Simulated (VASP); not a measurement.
# Cu (Im-3m) in VASP: notebook

Runs on Cu. Level: PBE. Tasks: single point, relaxation of cell and atoms.

All numbers are computed with VASP 6.6.1; they aren't measurements. Logs are shortened: lines on timing, memory, paths and dates and some standing lists are left out, and cuts for length are marked.

## (1) The cell of the first run

The structure is cubic, space group Im-3m (No. 229). The conventional cell has a = 2.885 Å, b = 2.885 Å, c = 2.885 Å, α = 90.00°, β = 90.00°, γ = 90.00°. Within 3.3 Å of Cu (site symmetry m-3m) lie 14 Cu at 2.50 to 2.88 Å.

This isn't the form of Cu at room conditions, which is fcc.

## (2) Single point, PBE

INCAR reads:

```
PREC     = Accurate       # precision mode
ENCUT    = 520            # plane-wave cutoff, eV
EDIFF    = 1E-6           # SCF threshold, eV
ISMEAR   = 0              # smearing method
SIGMA    = 0.1            # smearing width, eV
LREAL    = F              # projectors in reciprocal space
LASPH    = T              # aspherical terms in the spheres
NELM     = 60             # most SCF steps
ALGO     = Normal         # electronic algorithm
ISIF     = 2              # what is computed and relaxed
LWAVE    = F              # write WAVECAR
LCHARG   = F              # write CHGCAR
GGA      = PE             # functional
NBANDS   = 12             # bands
```

KPOINTS reads:

```
Automatic mesh
0
Gamma
  20 20 20
```

POSCAR reads:

```
Cu
1.0
   -1.4423641336      1.4423641336      1.4423641336
    1.4423641336     -1.4423641336      1.4423641336
    1.4423641336      1.4423641336     -1.4423641336
Cu
1
Direct
    0.0000000000      0.0000000000      0.0000000000
```

Potentials or basis: VASP PAW PBE potentials, release 64 (Cu).

On the command line:

```console
> cat potpaw_PBE.64/Cu/POTCAR > POTCAR
> mpirun -np 1 vasp_std > vasp.out
```

OUTCAR:

```text
PREC = Accurate
   ENCUT = 520
   EDIFF = 1E-6
   ISMEAR = 0
   LREAL = F
   LASPH = T
   NELM = 60
   ISIF = 2
   GGA = PE

 ion  position               nearest neighbor table
   1  0.000  0.000  0.000-

  LATTYP: Found a body centered cubic cell.
 ALAT       =     2.8847282672

  Lattice vectors:

 A1 = (  -1.4423641336,   1.4423641336,   1.4423641336)
 A2 = (   1.4423641336,  -1.4423641336,   1.4423641336)
 A3 = (   1.4423641336,   1.4423641336,  -1.4423641336)

Analysis of symmetry for initial positions (statically):
=====================================================================
 Subroutine PRICEL returns:
 Original cell was already a primitive cell.

 Routine SETGRP: Setting up the symmetry group for a
 body centered cubic supercell.

 Subroutine GETGRP returns: Found 48 space group operations
 (whereof 48 operations were pure point group operations)
 out of a pool of 48 trial point group operations.

The static configuration has the point symmetry O_h .

Analysis of symmetry for dynamics (positions and initial velocities):
=====================================================================
 Subroutine PRICEL returns:
 Original cell was already a primitive cell.

 Routine SETGRP: Setting up the symmetry group for a
 body centered cubic supercell.

 Subroutine GETGRP returns: Found 48 space group operations
 (whereof 48 operations were pure point group operations)
 out of a pool of 48 trial point group operations.

The dynamic configuration has the point symmetry O_h .

 Subroutine INISYM returns: Found 48 space group operations
 (whereof 48 operations are pure point group operations),
 and found     1 'primitive' translations

----------------------------------------------------------------------------------------

                                     Primitive cell

  volume of cell :      12.0029

  direct lattice vectors                    reciprocal lattice vectors
    -1.442364134  1.442364134  1.442364134     0.000000000  0.346653101  0.346653101
     1.442364134 -1.442364134  1.442364134     0.346653101  0.000000000  0.346653101
     1.442364134  1.442364134 -1.442364134     0.346653101  0.346653101  0.000000000

  length of vectors
     2.498247962  2.498247962  2.498247962     0.490241517  0.490241517  0.490241517

  position of ions in fractional coordinates (direct lattice)
     0.000000000  0.000000000  0.000000000

  ion indices of the primitive-cell ions
   primitive index   ion index
                 1           1

----------------------------------------------------------------------------------------

 KPOINTS: Automatic mesh

Automatic generation of k-mesh.
 Grid dimensions read from file:
 generate k-points for:   20   20   20

 Generating k-lattice:

  Cartesian coordinates                     Fractional coordinates (reciprocal lattice)
     0.000000000  0.017332655  0.017332655     0.050000000  0.000000000  0.000000000
     0.017332655  0.000000000  0.017332655     0.000000000  0.050000000  0.000000000
     0.017332655  0.017332655  0.000000000     0.000000000  0.000000000  0.050000000

  Length of vectors
     0.024512076  0.024512076  0.024512076

  Shift w.r.t. Gamma in fractional coordinates (k-lattice)
     0.000000000  0.000000000  0.000000000

 Subroutine IBZKPT returns following result:
 ===========================================

 Found    256 irreducible k-points:

 Following reciprocal coordinates:
            Coordinates               Weight
  0.000000  0.000000  0.000000      1.000000
  0.050000  0.000000  0.000000     12.000000
  0.100000  0.000000  0.000000     12.000000
  0.150000  0.000000  0.000000     12.000000
  0.200000  0.000000  0.000000     12.000000
  0.250000  0.000000  0.000000     12.000000
[... 16 lines left out ...]
  0.200000  0.100000  0.000000     48.000000
  0.250000  0.100000  0.000000     48.000000
 [... further k-points ...]
   k-points           NKPTS =    256   k-points in BZ     NKDIM =    256   number of bands    NBANDS=     12
   number of dos      NEDOS =    301   number of ions     NIONS =      1
   total plane-waves  NPLWV =   8000
   dimension x,y,z NGX =    20 NGY =   20 NGZ =   20
   dimension x,y,z NGXF=    40 NGYF=   40 NGZF=   40
   ions per type =               1
   NGX,Y,Z   is equivalent  to a cutoff of  13.31, 13.31, 13.31 a.u.
   NGXF,Y,Z  is equivalent  to a cutoff of  26.62, 26.62, 26.62 a.u.
 SYSTEM =  unknown system
   PREC   = accura    normal or accurate (medium, high low for compatibility)
   ISTART =      0    job   : 0-new  1-cont  2-samecut
   ICHARG =      2    charge: 1-file 2-atom 10-const
   ISPIN  =      1    spin polarized calculation?
   LNONCOLLINEAR =      F non collinear calculations
   LSORBIT =      F    spin-orbit coupling
   LASPH  =      T    aspherical Exc in radial PAW
   ENCUT  =  520.0 eV  38.22 Ry    6.18 a.u.   4.65  4.65  4.65*2*pi/ulx,y,z
   NELM   =     60;   NELMIN=  2; NELMDL= -5     # of ELM steps
   EDIFF  = 0.1E-05   stopping-criterion for ELM
   LREAL  =      F    real-space projection
   EDIFFG = 0.1E-04   stopping-criterion for IOM
   NSW    =      0    number of steps for IOM
   IBRION =     -1    ionic relax: 0-MD 1-quasi-New 2-CG
   NFREE  =      0    steps in history (QN), initial steepest desc. (CG)
   ISIF   =      2    stress and relaxation
   ISYM   =      2    0-nonsym 1-usesym 2-fastsym
   POTIM  = 0.5000    time-step for ionic-motion
   TEBEG  =    0.0;   TEEND  =   0.0 temperature during run
   PSTRESS=    0.0 pullay stress
   NELECT =      11.0000    total number of electrons
   NUPDOWN=      -1.0000    fix difference up-down
   EMIN   =  10.00;   EMAX   =-10.00  energy-range for DOS
   EFERMI =   0.00;   METHOD = LEGACY
   ISMEAR =     0;   SIGMA  =   0.10  broadening in eV -4-tet -1-fermi 0-gaus
   EFERMI_NEDOS =   21; number of points for ismear=-14 and -15
   IALGO  =     38    algorithm
   IMIX   =      4    mixing-type and parameters
     AMIX     =   0.40;   BMIX     =  1.00
     AMIX_MAG =   1.60;   BMIX_MAG =  1.00
  volume/ion in A,a.u.               =      12.00        81.00
  Fermi-wavevector in a.u.,A,eV,Ry     =   1.590172  3.004990 34.404338  2.528648
  Thomas-Fermi vector in A             =   2.688908
   LORBIT       =      0    0 simple, 1 ext, 2 COOP (PROOUT), +10 PAW based schemes
   GGA     = PE    functional components
   LHFCALC =     F    Hartree Fock is set to
   AEXX    =    0.0000 exact exchange contribution
   IVDW    =     0    specifies the selected vdW correction
   LEPSILON=     F    determine dielectric tensor
   LRPA    =     F    only Hartree local field effects (RPA)
 non-spin polarized calculation
 Gauss-broadening in eV      SIGMA  =   0.10
  energy-cutoff  :      520.00
  volume of cell :       12.00
 maximum number of plane-waves:       336
   NGX =  9   NGY =  9   NGZ =  9

 number of electron      11.0000003 magnetization

 Free energy of the ion-electron system (eV)
  ---------------------------------------------------
  ext. energy  EPLUGINS =         0.00000000
  ---------------------------------------------------
  free energy    TOTEN  =        -3.68987538 eV

  energy without entropy =       -3.68684700  energy(sigma->0) =       -3.68836119

 E-fermi :   7.3878     XC(G=0): -12.6341

 val. band max:        7.3853963583   @ k =   0.2500   0.1500   0.1000
 cond. band min:       7.3974865453   @ k =   0.2000   0.2000   0.1000
 fundamental gap:      0.0120901870
 Fermi energy:         7.3877552838

 k-point     1 :       0.0000    0.0000    0.0000
  band No.  band energies     occupation
      1      -1.8361      2.00000
      2       4.3308      2.00000
      3       4.3308      2.00000
      4       4.3308      2.00000
      5       5.3180      2.00000
      6       5.3180      2.00000
      7      32.2922      0.00000
      8      32.2922      0.00000
      9      32.2922      0.00000
     10      35.4552      0.00000
     11      35.4552      0.00000
     12      35.4552      0.00000

 k-point     2 :       0.0500    0.0000    0.0000
  band No.  band energies     occupation
      1      -1.7407      2.00000
      2       4.3132      2.00000
      3       4.3302      2.00000
      4       4.3669      2.00000
      5       5.3006      2.00000
      6       5.3194      2.00000
      7      31.1559      0.00000
      8      32.0209      0.00000
      9      32.0305      0.00000
     10      34.2091      0.00000
     11      34.3105      0.00000
     12      34.5277      0.00000

 k-point     3 :       0.1000    0.0000    0.0000
  band No.  band energies     occupation
      1      -1.4571      2.00000
      2       4.2624      2.00000
      3       4.3254      2.00000
      4       4.4730      2.00000
      5       5.2558      2.00000
      6       5.3235      2.00000
      7      28.7407      0.00000
      8      31.0845      0.00000
      9      31.4456      0.00000
     10      32.5365      0.00000
     11      33.4382      0.00000
     12      34.2563      0.00000

 k-point     4 :       0.1500    0.0000    0.0000
  band No.  band energies     occupation
      1      -0.9937      2.00000
      2       4.1837      2.00000
      3       4.3093      2.00000
      4       4.6420      2.00000
      5       5.2042      2.00000
      6       5.3310      2.00000
      7      26.0599      0.00000
      8      29.8247      0.00000
      9      30.7950      0.00000
     10      30.9357      0.00000
     11      32.7922      0.00000
     12      34.6451      0.00000

 k-point     5 :       0.2000    0.0000    0.0000
  band No.  band energies     occupation
      1      -0.3689      2.00000
      2       4.0857      2.00000
      3       4.2820      2.00000
      4       4.8621      2.00000
      5       5.1703      2.00000
      6       5.3422      2.00000
      7      23.3833      0.00000
      8      28.5815      0.00000
      9      29.4559      0.00000
     10      30.1933      0.00000
     11      32.2941      0.00000
     12      35.3875      0.00000
[... 228 lines left out ...]
      1      -0.7209      2.00000
      2       4.1807      2.00000
      3       4.2320      2.00000
      4       4.7674      2.00000
      5       5.1637      2.00000
      6       5.3521      2.00000
      7      25.9456      0.00000
      8      26.6774      0.00000
      9      29.6918      0.00000
     10      31.9792      0.00000
     11      33.8612      0.00000
     12      35.1188      0.00000

 k-point    22 :       0.1500    0.1000    0.0000
  band No.  band energies     occupation
      1      -0.1061      2.00000
      2       4.0946      2.00000
      3       4.1783      2.00000
      4       5.0045      2.00000
      5       5.1265      2.00000
      6       5.3769      2.00000
      7      23.5670      0.00000
      8      25.2755      0.00000
      9      28.4603      0.00000
     10      31.6753      0.00000
     11      34.0857      0.00000
     12      35.3155      0.00000

 k-point    23 :       0.2000    0.1000    0.0000
  band No.  band energies     occupation
      1       0.6290      2.00000
      2       3.9892      2.00000
      3       4.1435      2.00000
      4       5.1197      2.00000
      5       5.2793      2.00000
      6       5.4135      2.00000
      7      21.0072      0.00000
      8      24.2605      0.00000
      9      27.3531      0.00000
     10      31.2359      0.00000
     11      34.3705      0.00000
     12      35.4073      0.00000

 k-point    24 :       0.2500    0.1000    0.0000
  band No.  band energies     occupation
      1       1.4029      2.00000
      2       3.8839      2.00000
      3       4.1783      2.00000
      4       5.1470      2.00000
      5       5.4093      2.00000
      6       5.6395      2.00000
      7      18.5489      0.00000
      8      23.4102      0.00000
      9      26.3956      0.00000
     10      30.8298      0.00000
     11      34.2688      0.00000
     12      36.0620      0.00000

 [... further k-points ...]

------------------------ aborting loop because EDIFF is reached ----------------------------------------

  FORCE on cell =-STRESS in cart. coord.  units (eV):
  Direction    XX          YY          ZZ          XY          YZ          ZX
  --------------------------------------------------------------------------------------
  -------------------------------------------------------------------------------------
  Total        0.0432415      0.0432415      0.0432415      0.0000000     -0.0000000      0.0000000
  in kB        5.7720079      5.7720079      5.7720079      0.0000000     -0.0000000      0.0000000
  external PRESSURE =       5.7720079 kB  Pullay stress =       0.0000000 kB

 VOLUME and BASIS-vectors are now :
 -----------------------------------------------------------------------------
  energy-cutoff  :      520.00
  volume of cell :       12.00
      direct lattice vectors                 reciprocal lattice vectors
    -1.442364134  1.442364134  1.442364134     0.000000000  0.346653101  0.346653101
     1.442364134 -1.442364134  1.442364134     0.346653101  0.000000000  0.346653101
     1.442364134  1.442364134 -1.442364134     0.346653101  0.346653101  0.000000000

 POSITION                                       TOTAL-FORCE (eV/Angst)
 -----------------------------------------------------------------------------------
      0.00000      0.00000      0.00000         0.000000      0.000000     -0.000000
 -----------------------------------------------------------------------------------
    total drift:                                0.000000     -0.000000      0.000000

  FREE ENERGIE OF THE ION-ELECTRON SYSTEM (eV)
  ---------------------------------------------------
  free  energy   TOTEN  =        -3.6898753799 eV

  energy  without entropy=       -3.6868469984  energy(sigma->0) =       -3.68836119
```

Wall time 55 s (1 thread of Intel Xeon 8259CL, shared host); peak memory 0.15 GiB.

Results:

* Free energy: -3.6899 eV
* Pressure: 0.6 GPa
* Band gap on the k mesh: zero (an odd number of electrons rules out a gap without spin polarisation)

## (3) Relaxation of cell and atoms, PBE

This run uses another cell than the first one, of 12.04 Å³/atom.

INCAR reads:

```
ALGO = Fast ; EDIFF = 1E-7
EDIFFG = -0.01 ; ENCUT = 600
GGA = PE ; IBRION = 2
ISIF = 3 ; ISMEAR = 0
LASPH = True ; LCHARG = False
LREAL = False ; LWAVE = False
NELM = 100 ; NSW = 80
PREC = Accurate ; SIGMA = 0.1
```

KPOINTS reads:

```
k-points
0
Gamma
  20 20 20
```

POSCAR reads:

```
Cu
1.0
   -1.4439589036      1.4439589036      1.4439589036
    1.4439589036     -1.4439589036      1.4439589036
    1.4439589036      1.4439589036     -1.4439589036
Cu
1
Direct
    0.0000000000      0.0000000000      0.0000000000
```

Potentials or basis: VASP PAW PBE potentials, release 64 (Cu).

On the command line:

```console
> cat potpaw_PBE.64/Cu/POTCAR > POTCAR
> mpirun -np 1 vasp_std > vasp.out
```

Run time: 2.1 min. Hardware: 1 thread of Intel Xeon 8259CL, shared host; peak memory 0.16 GiB.

The run converged. Its results:

| Quantity | Value |
| --- | --- |
| Free energy | -3.6901 eV |
| Relaxed volume | 12.06 Å³/atom |
| Relaxed cell | a = 2.502 Å, b = 2.502 Å, c = 2.502 Å, α = 109.47°, β = 109.47°, γ = 109.47° |
| Space group after relaxing (to 0.1 Å) | Im-3m (No. 229) |
| Energy gained by relaxing | 0.0 meV/atom |
| Ionic steps | 3 |
| Pressure after relaxing | 0.0 GPa |
| Band gap on the k mesh | zero (an odd number of electrons rules out a gap without spin polarisation) |

Final structure:
```
Cu
1.0
    -1.44448    1.44448    1.44448
     1.44448   -1.44448    1.44448
     1.44448    1.44448   -1.44448
Cu
1
Direct
  0.00000 0.00000 0.00000
```

Levels at points of the mesh, in eV from the Fermi level:
```tsv
k point	band 2	band 3	band 4	band 5	band 6	band 7	band 8	band 9
(0.00, 0.00, 0.00)	-3.04	-3.04	-3.04	-2.06	-2.06	24.86	24.86	24.86
(0.50, 0.00, 0.00)	-3.73	-2.10	-1.96	-1.36	-0.53	4.23	17.29	17.33
(0.50, 0.50, 0.50)	-4.51	-1.52	-1.52	-1.52	8.11	8.11	8.11	13.44
```
